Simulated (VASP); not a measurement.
# MgBr2 in VASP: notebook

Aim: see how the results for MgBr2 move with the level of theory and the settings. Levels: PBE, LDA, r2SCAN. Tasks: single point.

Everything below comes from runs of VASP 6.6.1. Logs are shortened: lines on timing, memory, paths and dates and some standing lists are left out, and cuts for length are marked.

## Step 1: The cell of the first run

The cell holds a slab with vacuum, 6 atoms: a = 3.810 Å, b = 3.810 Å, c = 24.390 Å, α = 90.00°, β = 90.00°, γ = 120.00°.

## Step 2: Single point, PBE

The input, INCAR:

```
ALGO = Normal
EDIFF = 1E-6
ENCUT = 520
GGA = PE
GGA_COMPAT = False
ISIF = 2
ISMEAR = 0
LASPH = True
LCHARG = False
LREAL = False
LWAVE = False
NBANDS = 25
NELM = 120
NELMDL = -8
PREC = Accurate
SIGMA = 0.05
```

The input, KPOINTS:

```
k-points
0
Gamma
  6 6 1
```

The input, POSCAR:

```
MgBr2
1.0
    3.8100013907      0.0000000000      0.0000000000
   -1.9050006954      3.2995579928      0.0000000000
    0.0000000000      0.0000000000     24.3900000000
Br Mg
4 2
Direct
    0.6666666667      0.3333333334      0.3075030750
    0.3333333333      0.6666666666      0.4358343583
    0.6666666667      0.3333333334      0.5641656417
    0.3333333333      0.6666666666      0.6924969250
    0.0000000000      0.0000000000      0.3716687167
    0.0000000000      0.0000000000      0.6283312833
```

Potentials or basis: VASP PAW PBE potentials, release 64 (Br, Mg).

Launch:

```sh
$ cat potpaw_PBE.64/Br/POTCAR potpaw_PBE.64/Mg/POTCAR > POTCAR
$ mpirun -np 1 vasp_std > vasp.out
```

OUTCAR:

```text
EDIFF = 1E-6
   ENCUT = 520
   GGA = PE
   ISIF = 2
   ISMEAR = 0
   LASPH = True
   LREAL = False
   NELM = 120
   NELMDL = -8
   PREC = Accurate

 ion  position               nearest neighbor table
   1  0.667  0.333  0.308-   5 2.70   5 2.70   5 2.70
   2  0.333  0.667  0.436-   5 2.70   5 2.70   5 2.70
   3  0.667  0.333  0.564-   6 2.70   6 2.70   6 2.70
   4  0.333  0.667  0.692-   6 2.70   6 2.70   6 2.70
   5  0.000  0.000  0.372-   2 2.70   2 2.70   2 2.70   1 2.70   1 2.70   1 2.70
   6  0.000  0.000  0.628-   3 2.70   3 2.70   3 2.70   4 2.70   4 2.70   4 2.70

  LATTYP: Found a hexagonal cell.
 ALAT       =     3.8100013907
 C/A-ratio  =     6.4015724665

  Lattice vectors:

 A1 = (   3.8100013907,   0.0000000000,   0.0000000000)
 A2 = (  -1.9050006954,   3.2995579928,   0.0000000000)
 A3 = (   0.0000000000,   0.0000000000,  24.3900000000)

Analysis of symmetry for initial positions (statically):
=====================================================================
 Subroutine PRICEL returns:
 Original cell was already a primitive cell.

 Routine SETGRP: Setting up the symmetry group for a
 hexagonal supercell.

 Subroutine GETGRP returns: Found 12 space group operations
 (whereof 12 operations were pure point group operations)
 out of a pool of 24 trial point group operations.

The static configuration has the point symmetry D_3d.

Analysis of symmetry for dynamics (positions and initial velocities):
=====================================================================
 Subroutine PRICEL returns:
 Original cell was already a primitive cell.

 Routine SETGRP: Setting up the symmetry group for a
 hexagonal supercell.

 Subroutine GETGRP returns: Found 12 space group operations
 (whereof 12 operations were pure point group operations)
 out of a pool of 24 trial point group operations.

The dynamic configuration has the point symmetry D_3d.

 Subroutine INISYM returns: Found 12 space group operations
 (whereof 12 operations are pure point group operations),
 and found     1 'primitive' translations

----------------------------------------------------------------------------------------

                                     Primitive cell

  volume of cell :     306.6145

  direct lattice vectors                    reciprocal lattice vectors
     3.810001391  0.000000000  0.000000000     0.262467096  0.151535448  0.000000000
    -1.905000695  3.299557993  0.000000000     0.000000000  0.303070897  0.000000000
     0.000000000  0.000000000 24.390000000     0.000000000  0.000000000  0.041000410

  length of vectors
     3.810001391  3.810001391 24.390000000     0.303070897  0.303070897  0.041000410

  position of ions in fractional coordinates (direct lattice)
     0.666666667  0.333333333  0.307503075
     0.333333333  0.666666667  0.435834358
     0.666666667  0.333333333  0.564165642
     0.333333333  0.666666667  0.692496925
     0.000000000  0.000000000  0.371668717
     0.000000000  0.000000000  0.628331283

  ion indices of the primitive-cell ions
   primitive index   ion index
                 1           1
                 2           2
                 3           3
                 4           4
                 5           5
                 6           6

----------------------------------------------------------------------------------------

 KPOINTS: k-points

Automatic generation of k-mesh.
 Grid dimensions read from file:
 generate k-points for:    6    6    1

 Generating k-lattice:

  Cartesian coordinates                     Fractional coordinates (reciprocal lattice)
     0.043744516  0.025255908  0.000000000     0.166666667  0.000000000  0.000000000
     0.000000000  0.050511816  0.000000000     0.000000000  0.166666667  0.000000000
     0.000000000  0.000000000  0.041000410     0.000000000  0.000000000  1.000000000

  Length of vectors
     0.050511816  0.050511816  0.041000410

  Shift w.r.t. Gamma in fractional coordinates (k-lattice)
     0.000000000  0.000000000  0.000000000

 Subroutine IBZKPT returns following result:
 ===========================================

 Found      7 irreducible k-points:

 Following reciprocal coordinates:
            Coordinates               Weight
  0.000000  0.000000  0.000000      1.000000
  0.166667  0.000000  0.000000      6.000000
  0.333333  0.000000  0.000000      6.000000
  0.500000  0.000000  0.000000      3.000000
  0.166667  0.166667  0.000000      6.000000
  0.333333  0.166667  0.000000     12.000000
  0.333333  0.333333  0.000000      2.000000
   k-points           NKPTS =      7   k-points in BZ     NKDIM =      7   number of bands    NBANDS=     25
   number of dos      NEDOS =    301   number of ions     NIONS =      6
   total plane-waves  NPLWV = 150528
   dimension x,y,z NGX =    28 NGY =   28 NGZ =  192
   dimension x,y,z NGXF=    56 NGYF=   56 NGZF=  384
   ions per type =               4   2
   NGX,Y,Z   is equivalent  to a cutoff of  12.22, 12.22, 13.09 a.u.
   NGXF,Y,Z  is equivalent  to a cutoff of  24.44, 24.44, 26.17 a.u.
 SYSTEM =  unknown system
   PREC   = accura    normal or accurate (medium, high low for compatibility)
   ISTART =      0    job   : 0-new  1-cont  2-samecut
   ICHARG =      2    charge: 1-file 2-atom 10-const
   ISPIN  =      1    spin polarized calculation?
   LNONCOLLINEAR =      F non collinear calculations
   LSORBIT =      F    spin-orbit coupling
   LASPH  =      T    aspherical Exc in radial PAW
   ENCUT  =  520.0 eV  38.22 Ry    6.18 a.u.   7.08  7.08 45.35*2*pi/ulx,y,z
   NELM   =    120;   NELMIN=  2; NELMDL= -8     # of ELM steps
   EDIFF  = 0.1E-05   stopping-criterion for ELM
   LREAL  =      F    real-space projection
   EDIFFG = 0.1E-04   stopping-criterion for IOM
   NSW    =      0    number of steps for IOM
   IBRION =     -1    ionic relax: 0-MD 1-quasi-New 2-CG
   NFREE  =      0    steps in history (QN), initial steepest desc. (CG)
   ISIF   =      2    stress and relaxation
   ISYM   =      2    0-nonsym 1-usesym 2-fastsym
   POTIM  = 0.5000    time-step for ionic-motion
   TEBEG  =    0.0;   TEEND  =   0.0 temperature during run
   PSTRESS=    0.0 pullay stress
   NELECT =      32.0000    total number of electrons
   NUPDOWN=      -1.0000    fix difference up-down
   EMIN   =  10.00;   EMAX   =-10.00  energy-range for DOS
   EFERMI =   0.00;   METHOD = LEGACY
   ISMEAR =     0;   SIGMA  =   0.05  broadening in eV -4-tet -1-fermi 0-gaus
   EFERMI_NEDOS =   21; number of points for ismear=-14 and -15
   IALGO  =     38    algorithm
   IMIX   =      4    mixing-type and parameters
     AMIX     =   0.40;   BMIX     =  1.00
     AMIX_MAG =   1.60;   BMIX_MAG =  1.00
  volume/ion in A,a.u.               =      51.10       344.86
  Fermi-wavevector in a.u.,A,eV,Ry     =   0.770774  1.456552  8.083127  0.594093
  Thomas-Fermi vector in A             =   1.872050
   LORBIT       =      0    0 simple, 1 ext, 2 COOP (PROOUT), +10 PAW based schemes
   GGA     = PE    functional components
   LHFCALC =     F    Hartree Fock is set to
   AEXX    =    0.0000 exact exchange contribution
   IVDW    =     0    specifies the selected vdW correction
   LEPSILON=     F    determine dielectric tensor
   LRPA    =     F    only Hartree local field effects (RPA)
 non-spin polarized calculation
 Gauss-broadening in eV      SIGMA  =   0.05
  energy-cutoff  :      520.00
  volume of cell :      306.61
 maximum number of plane-waves:      8295
   NGX = 15   NGY = 15   NGZ = 91

 number of electron      32.0000004 magnetization

 Free energy of the ion-electron system (eV)
  ---------------------------------------------------
  ext. energy  EPLUGINS =         0.00000000
  ---------------------------------------------------
  free energy    TOTEN  =       -18.53829433 eV

  energy without entropy =      -18.53829433  energy(sigma->0) =      -18.53829433

 E-fermi :  -3.1572     XC(G=0):  -4.7557

 val. band max:       -3.3839781200   @ k =   0.0000   0.0000   0.0000
 cond. band min:       1.1319938583   @ k =   0.0000   0.0000   0.0000
 fundamental gap:      4.5159719784
 Fermi energy:        -3.1571618697

 k-point     1 :       0.0000    0.0000    0.0000
  band No.  band energies     occupation
      1     -17.0862      2.00000
      2     -16.9889      2.00000
      3     -16.6375      2.00000
      4     -16.5346      2.00000
      5      -6.6330      2.00000
      6      -6.1873      2.00000
[... 17 lines left out ...]
     24       5.5554      0.00000
     25       5.5556      0.00000

 k-point     2 :       0.1667    0.0000    0.0000
  band No.  band energies     occupation
      1     -16.9587      2.00000
      2     -16.8692      2.00000
      3     -16.5578      2.00000
      4     -16.4667      2.00000
      5      -6.4560      2.00000
      6      -6.1329      2.00000
[... 17 lines left out ...]
     24       4.7963      0.00000
     25       5.1024      0.00000

 k-point     3 :       0.3333    0.0000    0.0000
  band No.  band energies     occupation
      1     -16.6648      2.00000
      2     -16.5999      2.00000
      3     -16.4008      2.00000
      4     -16.3436      2.00000
      5      -6.4416      2.00000
      6      -6.2862      2.00000
[... 17 lines left out ...]
     24       5.0315      0.00000
     25       5.3238      0.00000

 k-point     4 :       0.5000    0.0000    0.0000
  band No.  band energies     occupation
      1     -16.4717      2.00000
      2     -16.4317      2.00000
      3     -16.3394      2.00000
      4     -16.3137      2.00000
      5      -6.7793      2.00000
      6      -6.7394      2.00000
[... 17 lines left out ...]
     24       5.3940      0.00000
     25       5.8199      0.00000

 k-point     5 :       0.1667    0.1667    0.0000
  band No.  band energies     occupation
      1     -16.7464      2.00000
      2     -16.6734      2.00000
      3     -16.4382      2.00000
      4     -16.3702      2.00000
      5      -6.2536      2.00000
      6      -6.2141      2.00000
[... 17 lines left out ...]
     24       4.9352      0.00000
     25       4.9740      0.00000

 k-point     6 :       0.3333    0.1667    0.0000
  band No.  band energies     occupation
      1     -16.4833      2.00000
      2     -16.4418      2.00000
      3     -16.3323      2.00000
      4     -16.3034      2.00000
      5      -6.5412      2.00000
      6      -6.4689      2.00000
[... 17 lines left out ...]
     24       5.4619      0.00000
     25       5.5955      0.00000

 k-point     7 :       0.3333    0.3333    0.0000
  band No.  band energies     occupation
      1     -16.3456      2.00000
      2     -16.3456      2.00000
      3     -16.3200      2.00000
      4     -16.3200      2.00000
      5      -6.3319      2.00000
      6      -6.2047      2.00000
[... 17 lines left out ...]
     24       6.4019      0.00000
     25       6.5842      0.00000

------------------------ aborting loop because EDIFF is reached ----------------------------------------

  FORCE on cell =-STRESS in cart. coord.  units (eV):
  Direction    XX          YY          ZZ          XY          YZ          ZX
  --------------------------------------------------------------------------------------
  -------------------------------------------------------------------------------------
  Total        0.8861498      0.8861498     -0.6549796     -0.0000000      0.0000000      0.0000000
  in kB        4.6304696      4.6304696     -3.4225173     -0.0000000      0.0000000      0.0000000
  external PRESSURE =       1.9461407 kB  Pullay stress =       0.0000000 kB

 VOLUME and BASIS-vectors are now :
 -----------------------------------------------------------------------------
  energy-cutoff  :      520.00
  volume of cell :      306.61
      direct lattice vectors                 reciprocal lattice vectors
     3.810001391  0.000000000  0.000000000     0.262467096  0.151535448  0.000000000
    -1.905000695  3.299557993  0.000000000     0.000000000  0.303070897  0.000000000
     0.000000000  0.000000000 24.390000000     0.000000000  0.000000000  0.041000410

 POSITION                                       TOTAL-FORCE (eV/Angst)
 -----------------------------------------------------------------------------------
      1.90500      1.09985      7.50000         0.000000      0.000000      0.201186
     -0.00000      2.19971     10.63000         0.000000     -0.000000     -0.361116
      1.90500      1.09985     13.76000         0.000000      0.000000      0.361116
     -0.00000      2.19971     16.89000        -0.000000      0.000000     -0.201186
      0.00000      0.00000      9.06500         0.000000      0.000000     -0.018158
      0.00000      0.00000     15.32500         0.000000      0.000000      0.018158
 -----------------------------------------------------------------------------------
    total drift:                               -0.000000     -0.000000      0.000000

  FREE ENERGIE OF THE ION-ELECTRON SYSTEM (eV)
  ---------------------------------------------------
  free  energy   TOTEN  =       -18.5382943343 eV

  energy  without entropy=      -18.5382943343  energy(sigma->0) =      -18.53829433
```

Run time: 1.9 min. Hardware: 1 thread of Intel Xeon (Emerald Rapids), shared host; peak memory 0.38 GiB.

Results:

- Free energy: -18.5383 eV
- Largest force: 0.361 eV/Å
- Band gap on the k mesh: 4.52 eV

Forces in eV/Å, atoms in the order of the input:
```
Br   0.000  0.000  0.201
Br   0.000  0.000 -0.361
Br   0.000  0.000  0.361
Br   0.000  0.000 -0.201
Mg   0.000  0.000 -0.018
Mg   0.000  0.000  0.018
```

Levels at points of the mesh, in eV from the valence-band top:
```
           k point  band 14  band 15  band 16  band 17  band 18  band 19
(0.00, 0.00, 0.00)    -0.05     0.00     0.00     4.52     5.11     6.03
(0.50, 0.00, 0.00)    -0.71    -0.55    -0.42     5.25     5.37     6.46
```

Caveat: there is no dipole correction, which matters where the two faces differ.

## Step 3: Single point, PBE

The input, INCAR:

```
SYSTEM = MgBr2
PREC = Accurate
ENCUT = 520
EDIFF = 1E-6
ISMEAR = 0
SIGMA = 0.05
LREAL = .False.
LASPH = .True.
NELM = 120
ALGO = Normal
ISIF = 2
LWAVE = .False.
LCHARG = .False.
GGA = PE
NBANDS = 25
GGA_COMPAT = .False.
NELMDL = -8
```

The input, KPOINTS:

```
regular mesh
0
Gamma
  6 6 1
  0 0 0
```

POSCAR is that of step 2.

Potentials or basis: VASP PAW PBE potentials, release 64 (Br, Mg).

Launch:

```sh
$ cat potpaw_PBE.64/Br/POTCAR potpaw_PBE.64/Mg/POTCAR > POTCAR
$ mpirun -np 1 vasp_std > vasp.out
```

Run time: 1.8 min. Hardware: 1 thread of Intel Xeon 8481C, shared host; peak memory 0.38 GiB.

Results (log left out):

```yaml
Free_energy: -18.5383 eV
Largest_force: 0.361 eV/Å
Band_gap_on_the_k_mesh: 4.52 eV
```

Forces on the atoms (eV/Å):
```
Br   0.000  0.000  0.201
Br   0.000  0.000 -0.361
Br   0.000  0.000  0.361
Br   0.000  0.000 -0.201
Mg   0.000  0.000 -0.018
Mg   0.000  0.000  0.018
```

Levels at points of the mesh, in eV from the valence-band top:
```tsv
k point	band 13	band 14	band 15	band 16	band 17	band 18	band 19	band 20
(0.00, 0.00, 0.00)	-0.05	-0.05	0.00	0.00	4.52	5.11	6.03	6.10
(0.50, 0.00, 0.00)	-0.74	-0.71	-0.55	-0.42	5.25	5.37	6.46	6.62
```

Caveat: there is no dipole correction, which matters where the two faces differ.

## Step 4: Single point, LDA

The input, INCAR:

```
SYSTEM = MgBr2
PREC = Accurate
ENCUT = 520
EDIFF = 1E-6
ISMEAR = 0
SIGMA = 0.05
LREAL = .FALSE.
LASPH = .TRUE.
NELM = 120
ALGO = Normal
ISIF = 2
LWAVE = .FALSE.
LCHARG = .FALSE.
LDIPOL = .TRUE.
IDIPOL = 3
DIPOL = 0.5 0.5 0.500
GGA = CA
NBANDS = 25
GGA_COMPAT = .FALSE.
NELMDL = -8
```

The input, KPOINTS:

```
regular mesh
0
G
  6 6 1
  0 0 0
```

POSCAR is that of step 3.

Potentials or basis: VASP PAW LDA potentials, release 64 (Br, Mg).

Launch:

```sh
$ cat potpaw_LDA.64/Br/POTCAR potpaw_LDA.64/Mg/POTCAR > POTCAR
$ mpirun -np 1 vasp_std > vasp.out
```

Wall time 99 s (1 thread of Intel Xeon 8481C, shared host); peak memory 0.3 GiB.

The run converged. Its results:

```yaml
Free_energy: -21.1649 eV
Largest_force: 0.536 eV/Å
Band_gap_on_the_k_mesh: 4.24 eV
```

Forces in eV/Å, atoms in the order of the input:
```
Br   0.000  0.000  0.536
Br   0.000  0.000 -0.511
Br   0.000  0.000  0.511
Br   0.000  0.000 -0.536
Mg   0.000  0.000 -0.006
Mg   0.000  0.000  0.006
```

Levels at points of the mesh, in eV from the valence-band top:
```csv
k point,band 12,band 13,band 14,band 15,band 16,band 17,band 18,band 19,band 20,band 21
"(0.00, 0.00, 0.00)",-0.28,-0.06,-0.06,0.00,0.00,4.24,4.88,5.77,5.84,7.02
"(0.50, 0.00, 0.00)",-1.04,-0.76,-0.72,-0.56,-0.43,5.03,5.16,6.23,6.40,6.98
```

## Step 5: Single point, r2SCAN

POSCAR is that of step 4.

The input, INCAR.step1:

```
SYSTEM = MgBr2
PREC = Accurate
ENCUT = 580
ISMEAR = -1
SIGMA = 0.1
LREAL = .FALSE.
LASPH = .TRUE.
NELM = 120
LDIPOL = .TRUE.
IDIPOL = 3
DIPOL = 0.5 0.5 0.500
NBANDS = 25
GGA = PE
ALGO = Normal
EDIFF = 1E-5
LWAVE = .TRUE.
LCHARG = .FALSE.
GGA_COMPAT = .FALSE.
NELMDL = -8
```

The input, INCAR.step2:

```
SYSTEM = MgBr2
PREC = Accurate
ENCUT = 580
EDIFF = 1E-6
ISMEAR = -1
SIGMA = 0.1
LREAL = .FALSE.
LASPH = .TRUE.
NELM = 120
ALGO = Normal
ISIF = 2
LWAVE = .FALSE.
LCHARG = .FALSE.
LDIPOL = .TRUE.
IDIPOL = 3
DIPOL = 0.5 0.5 0.500
METAGGA = R2SCAN
LMIXTAU = .TRUE.
NBANDS = 25
ISTART = 1
GGA_COMPAT = .FALSE.
```

KPOINTS is that of step 4.

Potentials or basis: VASP PAW PBE potentials, release 64 (Br, Mg).

Launch:

```sh
$ cat potpaw_PBE.64/Br/POTCAR potpaw_PBE.64/Mg/POTCAR > POTCAR
$ cp INCAR.step1 INCAR
$ mpirun -np 1 vasp_std > vasp.out
$ cp INCAR.step2 INCAR
$ mpirun -np 1 vasp_std > vasp.out
```

It took 13 min on 1 thread of Intel Xeon 8481C, shared host; peak memory 0.47 GiB.

Results (log left out):

- Free energy: -71.5379 eV
- Largest force: 0.467 eV/Å
- Band gap on the k mesh: 5.37 eV

Forces on the atoms (eV/Å):
```
Br   0.000  0.000  0.360
Br   0.000  0.000 -0.467
Br   0.000  0.000  0.467
Br   0.000  0.000 -0.360
Mg   0.000  0.000 -0.014
Mg   0.000  0.000  0.014
```

Levels at points of the mesh, in eV from the valence-band top:
```csv
k point,band 12,band 13,band 14,band 15,band 16,band 17,band 18,band 19,band 20,band 21
"(0.00, 0.00, 0.00)",-0.29,-0.05,-0.05,0.00,0.00,5.37,5.98,6.83,6.87,7.66
"(0.50, 0.00, 0.00)",-1.03,-0.75,-0.72,-0.56,-0.43,6.01,6.12,7.14,7.37,7.86
```

Caveat: the PAW data sets were made with another functional, which shifts forces and pressure a little.

## Step 6: Single point, LDA

The input, INCAR:

```
PREC = Accurate
ENCUT = 520
EDIFF = 1E-6
ISMEAR = 0
SIGMA = 0.05
LREAL = False
LASPH = True
NELM = 120
ALGO = Normal
ISIF = 2
LWAVE = False
LCHARG = False
LDIPOL = True
IDIPOL = 3
DIPOL = 0.5 0.5 0.500
GGA = CA
NBANDS = 25
GGA_COMPAT = False
NELMDL = -8
```

The input, KPOINTS:

```
regular mesh
0
Gamma
  6 6 1
```

POSCAR is that of step 5.

Potentials or basis: VASP PAW LDA potentials, release 64 (Br, Mg).

Launch:

```sh
$ cat potpaw_LDA.64/Br/POTCAR potpaw_LDA.64/Mg/POTCAR > POTCAR
$ mpirun -np 1 vasp_std > vasp.out
```

It took 68 s on 1 thread of Intel Xeon 8481C, shared host; peak memory 0.3 GiB.

It converged, with:

```
Free energy            : -21.1649 eV
Largest force          : 0.536 eV/Å
Band gap on the k mesh : 4.24 eV
```

Forces on the atoms (eV/Å):
```
Br   0.000  0.000  0.536
Br   0.000  0.000 -0.511
Br   0.000  0.000  0.511
Br   0.000  0.000 -0.536
Mg   0.000  0.000 -0.006
Mg   0.000  0.000  0.006
```

Levels at points of the mesh, in eV from the valence-band top:
```csv
k point,band 14,band 15,band 16,band 17,band 18,band 19
"(0.00, 0.00, 0.00)",-0.06,0.00,0.00,4.24,4.88,5.77
"(0.50, 0.00, 0.00)",-0.72,-0.56,-0.43,5.03,5.16,6.23
```

## Step 7: The runs side by side

```tsv
level	potentials or basis	cutoff (eV)	smearing	dipole correction	gap on the mesh (eV)	largest force (eV/Å)
PBE	VASP PAW PBE potentials, release 64 (Br, Mg)	520	gaussian 0.05 eV	no	4.52	0.36
LDA	VASP PAW LDA potentials, release 64 (Br, Mg)	520	gaussian 0.05 eV	yes	4.24	0.54
r2SCAN	VASP PAW PBE potentials, release 64 (Br, Mg)	580	fermi-dirac 0.1 eV	yes	5.37	0.47
```

Alike in all rows: task single point; no spin polarisation; cell as given; k mesh 6 × 6 × 1.

Caveats: there is no dipole correction, which matters where the two faces differ (at least some runs); the PAW data sets were made with another functional, which shifts forces and pressure a little (at least some runs).

Absolute energies hang on the potentials; compare differences alone.
